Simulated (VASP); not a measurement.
# TaN (R3m) in VASP: further runs

Runs on TaN. Level: PBE. Tasks: single point.

Program: VASP 6.6.1. These are calculated values, not measurements. Logs are shortened: lines on timing, memory, paths and dates and some standing lists are left out, and cuts for length are marked.

**1. The cell of the first run**

The structure is trigonal, space group R3m (No. 160). The conventional cell has a = 3.123 Å, b = 3.123 Å, c = 7.651 Å, α = 90.00°, β = 90.00°, γ = 120.00°. Within 2.8 Å of Ta (site symmetry 3m) lie 6 N at 2.09 to 2.34 Å. Within 2.8 Å of N (site symmetry 3m) lie 6 Ta at 2.09 to 2.34 Å.

**2. Single point, PBE (atoms displaced along a vibrational mode)**

File INCAR:

```
SYSTEM = TaN
ALGO = Normal
EDIFF = 1E-6
ENCUT = 600
GGA = PE
GGA_COMPAT = .FALSE.
ISIF = 2
ISMEAR = 0
LASPH = .TRUE.
LCHARG = .FALSE.
LREAL = .FALSE.
LWAVE = .FALSE.
NBANDS = 15
NELM = 120
PREC = Accurate
SIGMA = 0.15
```

File KPOINTS:

```
k-points
0
G
  24 24 24
  0 0 0
```

File POSCAR:

```
TaN
1.0
    0.0000000000      2.2086347780      2.2086347780
    2.2086347780      0.0000000000      2.2086347780
    2.2086347780      2.2086347780      0.0000000000
Ta N
1 1
Direct
    0.5020235181      0.5020235181      0.5020235181
   -0.0261405949     -0.0261405949     -0.0261405949
```

Potentials or basis: VASP PAW PBE potentials, release 64 (Ta_pv, N).

Command:

```console
> cat potpaw_PBE.64/Ta_pv/POTCAR potpaw_PBE.64/N/POTCAR > POTCAR
> mpirun -np 1 vasp_std > vasp.out
```

OUTCAR:

```text
SYSTEM = TaN
   EDIFF = 1E-6
   ENCUT = 600
   GGA = PE
   ISIF = 2
   ISMEAR = 0
   LASPH = .TRUE.
   LREAL = .FALSE.
   NELM = 120
   PREC = Accurate

 ion  position               nearest neighbor table
   1  0.502  0.502  0.502-   2 2.09   2 2.09   2 2.09   2 2.34   2 2.34   2 2.34
   2  0.974  0.974  0.974-   1 2.09   1 2.09   1 2.09   1 2.34   1 2.34   1 2.34

  LATTYP: Found a face centered cubic cell.
 ALAT       =     4.4172695560

  Lattice vectors:

 A1 = (   0.0000000000,   2.2086347780,   2.2086347780)
 A2 = (   2.2086347780,   0.0000000000,   2.2086347780)
 A3 = (   2.2086347780,   2.2086347780,   0.0000000000)

Analysis of symmetry for initial positions (statically):
=====================================================================
 Subroutine PRICEL returns:
 Original cell was already a primitive cell.

 Routine SETGRP: Setting up the symmetry group for a
 face centered cubic supercell.

 Subroutine GETGRP returns: Found  6 space group operations
 (whereof  6 operations were pure point group operations)
 out of a pool of 48 trial point group operations.

The static configuration has the point symmetry C_3v.

Analysis of symmetry for dynamics (positions and initial velocities):
=====================================================================
 Subroutine PRICEL returns:
 Original cell was already a primitive cell.

 Routine SETGRP: Setting up the symmetry group for a
 face centered cubic supercell.

 Subroutine GETGRP returns: Found  6 space group operations
 (whereof  6 operations were pure point group operations)
 out of a pool of 48 trial point group operations.

The dynamic configuration has the point symmetry C_3v.

 Subroutine INISYM returns: Found  6 space group operations
 (whereof  6 operations are pure point group operations),
 and found     1 'primitive' translations

----------------------------------------------------------------------------------------

                                     Primitive cell

  volume of cell :      21.5477

  direct lattice vectors                    reciprocal lattice vectors
     0.000000000  2.208634778  2.208634778    -0.226384192  0.226384192  0.226384192
     2.208634778  0.000000000  2.208634778     0.226384192 -0.226384192  0.226384192
     2.208634778  2.208634778  0.000000000     0.226384192  0.226384192 -0.226384192

  length of vectors
     3.123481257  3.123481257  3.123481257     0.392108923  0.392108923  0.392108923

  position of ions in fractional coordinates (direct lattice)
     0.502023518  0.502023518  0.502023518
     0.973859405  0.973859405  0.973859405

  ion indices of the primitive-cell ions
   primitive index   ion index
                 1           1
                 2           2

----------------------------------------------------------------------------------------

 KPOINTS: k-points

Automatic generation of k-mesh.
 Grid dimensions read from file:
 generate k-points for:   24   24   24

 Generating k-lattice:

  Cartesian coordinates                     Fractional coordinates (reciprocal lattice)
    -0.009432675  0.009432675  0.009432675     0.041666667  0.000000000  0.000000000
     0.009432675 -0.009432675  0.009432675     0.000000000  0.041666667  0.000000000
     0.009432675  0.009432675 -0.009432675     0.000000000  0.000000000  0.041666667

  Length of vectors
     0.016337872  0.016337872  0.016337872

  Shift w.r.t. Gamma in fractional coordinates (k-lattice)
     0.000000000  0.000000000  0.000000000

 Subroutine IBZKPT returns following result:
 ===========================================

 Found   1313 irreducible k-points:

 Following reciprocal coordinates:
            Coordinates               Weight
  0.000000  0.000000  0.000000      1.000000
  0.041667  0.000000  0.000000      6.000000
  0.041667  0.041667  0.041667      2.000000
  0.083333  0.000000  0.000000      6.000000
  0.083333  0.083333  0.083333      2.000000
  0.125000  0.000000  0.000000      6.000000
[... 16 lines left out ...]
  0.458333  0.458333  0.458333      2.000000
  0.500000  0.000000  0.000000      3.000000
 [... further k-points ...]
   k-points           NKPTS =   1313   k-points in BZ     NKDIM =   1313   number of bands    NBANDS=     15
   number of dos      NEDOS =    301   number of ions     NIONS =      2
   total plane-waves  NPLWV =  21952
   dimension x,y,z NGX =    28 NGY =   28 NGZ =   28
   dimension x,y,z NGXF=    56 NGYF=   56 NGZF=   56
   ions per type =               1   1
   NGX,Y,Z   is equivalent  to a cutoff of  14.90, 14.90, 14.90 a.u.
   NGXF,Y,Z  is equivalent  to a cutoff of  29.81, 29.81, 29.81 a.u.
 SYSTEM =  TaN
   PREC   = accura    normal or accurate (medium, high low for compatibility)
   ISTART =      0    job   : 0-new  1-cont  2-samecut
   ICHARG =      2    charge: 1-file 2-atom 10-const
   ISPIN  =      1    spin polarized calculation?
   LNONCOLLINEAR =      F non collinear calculations
   LSORBIT =      F    spin-orbit coupling
   LASPH  =      T    aspherical Exc in radial PAW
   ENCUT  =  600.0 eV  44.10 Ry    6.64 a.u.   6.24  6.24  6.24*2*pi/ulx,y,z
   NELM   =    120;   NELMIN=  2; NELMDL= -5     # of ELM steps
   EDIFF  = 0.1E-05   stopping-criterion for ELM
   LREAL  =      F    real-space projection
   EDIFFG = 0.1E-04   stopping-criterion for IOM
   NSW    =      0    number of steps for IOM
   IBRION =     -1    ionic relax: 0-MD 1-quasi-New 2-CG
   NFREE  =      0    steps in history (QN), initial steepest desc. (CG)
   ISIF   =      2    stress and relaxation
   ISYM   =      2    0-nonsym 1-usesym 2-fastsym
   POTIM  = 0.5000    time-step for ionic-motion
   TEBEG  =    0.0;   TEEND  =   0.0 temperature during run
   PSTRESS=    0.0 pullay stress
   NELECT =      16.0000    total number of electrons
   NUPDOWN=      -1.0000    fix difference up-down
   EMIN   =  10.00;   EMAX   =-10.00  energy-range for DOS
   EFERMI =   0.00;   METHOD = LEGACY
   ISMEAR =     0;   SIGMA  =   0.15  broadening in eV -4-tet -1-fermi 0-gaus
   EFERMI_NEDOS =   21; number of points for ismear=-14 and -15
   IALGO  =     38    algorithm
   IMIX   =      4    mixing-type and parameters
     AMIX     =   0.40;   BMIX     =  1.00
     AMIX_MAG =   1.60;   BMIX_MAG =  1.00
  volume/ion in A,a.u.               =      10.77        72.71
  Fermi-wavevector in a.u.,A,eV,Ry     =   1.482453  2.801430 29.901072  2.197667
  Thomas-Fermi vector in A             =   2.596237
   LORBIT       =      0    0 simple, 1 ext, 2 COOP (PROOUT), +10 PAW based schemes
   GGA     = PE    functional components
   LHFCALC =     F    Hartree Fock is set to
   AEXX    =    0.0000 exact exchange contribution
   IVDW    =     0    specifies the selected vdW correction
   LEPSILON=     F    determine dielectric tensor
   LRPA    =     F    only Hartree local field effects (RPA)
 non-spin polarized calculation
 Gauss-broadening in eV      SIGMA  =   0.15
  energy-cutoff  :      600.00
  volume of cell :       21.55
 maximum number of plane-waves:       745
 NGX is ok and might be reduce to    28

 number of electron      16.0000000 magnetization

 Free energy of the ion-electron system (eV)
  ---------------------------------------------------
  ext. energy  EPLUGINS =         0.00000000
  ---------------------------------------------------
  free energy    TOTEN  =       -21.65080772 eV

  energy without entropy =      -21.64184659  energy(sigma->0) =      -21.64632715

 E-fermi :   9.2717     XC(G=0): -13.3425

 val. band max:        9.2686552969   @ k =  -0.2500   0.5000  -0.2917
 cond. band min:       9.2724276784   @ k =   0.1667   0.1250  -0.0833
 fundamental gap:      0.0037723815
 Fermi energy:         9.2717062001

 k-point     1 :       0.0000    0.0000    0.0000
  band No.  band energies     occupation
      1     -26.3499      2.00000
      2     -26.3499      2.00000
      3     -26.3464      2.00000
      4      -9.3666      2.00000
      5       4.6471      2.00000
      6       4.8269      2.00000
      7       4.8269      2.00000
      8       7.6124      2.00000
      9       7.6124      2.00000
     10       8.6009      2.00000
     11      10.1952      0.00000
     12      10.1952      0.00000
     13      10.6828      0.00000
     14      18.6699      0.00000
     15      21.8262      0.00000

 k-point     2 :       0.0417    0.0000    0.0000
  band No.  band energies     occupation
      1     -26.3663      2.00000
      2     -26.3514      2.00000
      3     -26.3466      2.00000
      4      -9.3253      2.00000
      5       4.3489      2.00000
      6       4.7497      2.00000
      7       4.9628      2.00000
      8       7.6002      2.00000
      9       7.6188      2.00000
     10       8.4875      2.00000
     11      10.3562      0.00000
     12      10.4058      0.00000
     13      10.8506      0.00000
     14      18.8000      0.00000
     15      21.8261      0.00000

 k-point     3 :       0.0417    0.0417    0.0417
  band No.  band energies     occupation
      1     -26.3612      2.00000
      2     -26.3513      2.00000
      3     -26.3513      2.00000
      4      -9.3266      2.00000
      5       4.5153      2.00000
      6       4.7317      2.00000
      7       4.7317      2.00000
      8       7.6524      2.00000
      9       7.6524      2.00000
     10       8.5692      2.00000
     11      10.3409      0.00000
     12      10.3409      0.00000
     13      10.8465      0.00000
     14      18.8040      0.00000
     15      21.8261      0.00000

 k-point     4 :       0.0833    0.0000    0.0000
  band No.  band energies     occupation
      1     -26.4112      2.00000
      2     -26.3557      2.00000
      3     -26.3505      2.00000
      4      -9.2033      2.00000
      5       3.8637      2.00000
      6       4.5320      2.00000
      7       4.9669      2.00000
      8       7.5522      2.00000
      9       7.6703      2.00000
     10       8.3698      2.00000
     11      10.7907      0.00000
     12      10.8604      0.00000
     13      11.3159      0.00000
     14      19.1776      0.00000
     15      21.8259      0.00000
[... 307 lines left out ...]
 k-point    22 :       0.4583    0.0000    0.0000
  band No.  band energies     occupation
      1     -27.1670      2.00000
      2     -26.4333      2.00000
      3     -26.4251      2.00000
      4      -6.5635      2.00000
      5      -0.7523      2.00000
      6       1.9754      2.00000
      7       2.2005      2.00000
      8      10.5498      0.00000
      9      11.0203      0.00000
     10      11.4394      0.00000
     11      12.9414      0.00000
     12      16.3492      0.00000
     13      16.7803      0.00000
     14      20.5862      0.00000
     15      21.8445      0.00000

 k-point    23 :       0.4583    0.4583    0.4583
  band No.  band energies     occupation
      1     -27.1384      2.00000
      2     -26.4286      2.00000
      3     -26.4286      2.00000
      4      -6.6614      2.00000
      5      -0.6474      2.00000
      6       1.7964      2.00000
      7       1.7964      2.00000
      8      11.0658      0.00000
      9      11.2530      0.00000
     10      11.2530      0.00000
     11      13.7671      0.00000
     12      16.7903      0.00000
     13      16.7903      0.00000
     14      20.2356      0.00000
     15      21.8663      0.00000

 k-point    24 :       0.5000    0.0000    0.0000
  band No.  band energies     occupation
      1     -27.1801      2.00000
      2     -26.4347      2.00000
      3     -26.4265      2.00000
      4      -6.4982      2.00000
      5      -0.8364      2.00000
      6       1.9417      2.00000
      7       2.1612      2.00000
      8      10.7970      0.00000
      9      11.1278      0.00000
     10      11.5616      0.00000
     11      12.7014      0.00000
     12      16.4290      0.00000
     13      16.8568      0.00000
     14      20.5782      0.00000
     15      21.8454      0.00000

 [... further k-points ...]

------------------------ aborting loop because EDIFF is reached ----------------------------------------

  FORCE on cell =-STRESS in cart. coord.  units (eV):
  Direction    XX          YY          ZZ          XY          YZ          ZX
  --------------------------------------------------------------------------------------
  -------------------------------------------------------------------------------------
  Total        1.0699023      1.0699023      1.0699023     -0.2581894     -0.2581894     -0.2581894
  in kB       79.5523467     79.5523467     79.5523467    -19.1976184    -19.1976184    -19.1976184
  external PRESSURE =      79.5523467 kB  Pullay stress =       0.0000000 kB

 VOLUME and BASIS-vectors are now :
 -----------------------------------------------------------------------------
  energy-cutoff  :      600.00
  volume of cell :       21.55
      direct lattice vectors                 reciprocal lattice vectors
     0.000000000  2.208634778  2.208634778    -0.226384192  0.226384192  0.226384192
     2.208634778  0.000000000  2.208634778     0.226384192 -0.226384192  0.226384192
     2.208634778  2.208634778  0.000000000     0.226384192  0.226384192 -0.226384192

 POSITION                                       TOTAL-FORCE (eV/Angst)
 -----------------------------------------------------------------------------------
      2.21757      2.21757      2.21757        -1.066191     -1.066191     -1.066191
      4.30180      4.30180      4.30180         1.066191      1.066191      1.066191
 -----------------------------------------------------------------------------------
    total drift:                                0.000000      0.000000      0.000000

  FREE ENERGIE OF THE ION-ELECTRON SYSTEM (eV)
  ---------------------------------------------------
  free  energy   TOTEN  =       -21.6508077150 eV

  energy  without entropy=      -21.6418465906  energy(sigma->0) =      -21.64632715
```

Wall time 6.4 min (1 thread of Oxide Virtual Turin-like, shared host); peak memory 0.58 GiB.

What came out:

```yaml
Free_energy: -21.6508 eV
Pressure: 8.0 GPa
Largest_force: 1.847 eV/Å
Band_gap_on_the_k_mesh: zero (bands 8 and 9 overlap by 3.67 eV)
```

Forces in eV/Å, atoms in the order of the input:
```
Ta  -1.066 -1.066 -1.066
N    1.066  1.066  1.066
```

Stress tensor (GPa, compression positive):
```
 7.96 -1.92 -1.92
-1.92  7.96 -1.92
-1.92 -1.92  7.96
```

Caveat: the cell differs from its parent crystal (atoms displaced along a vibrational mode); the cell stands under pressure; spin-orbit coupling is left out, which moves the levels of the heavy elements; forces of over 1 eV/Å act on the atoms, so gaps and moduli don't describe the material at rest.

(Continued in part 2 of 2.)
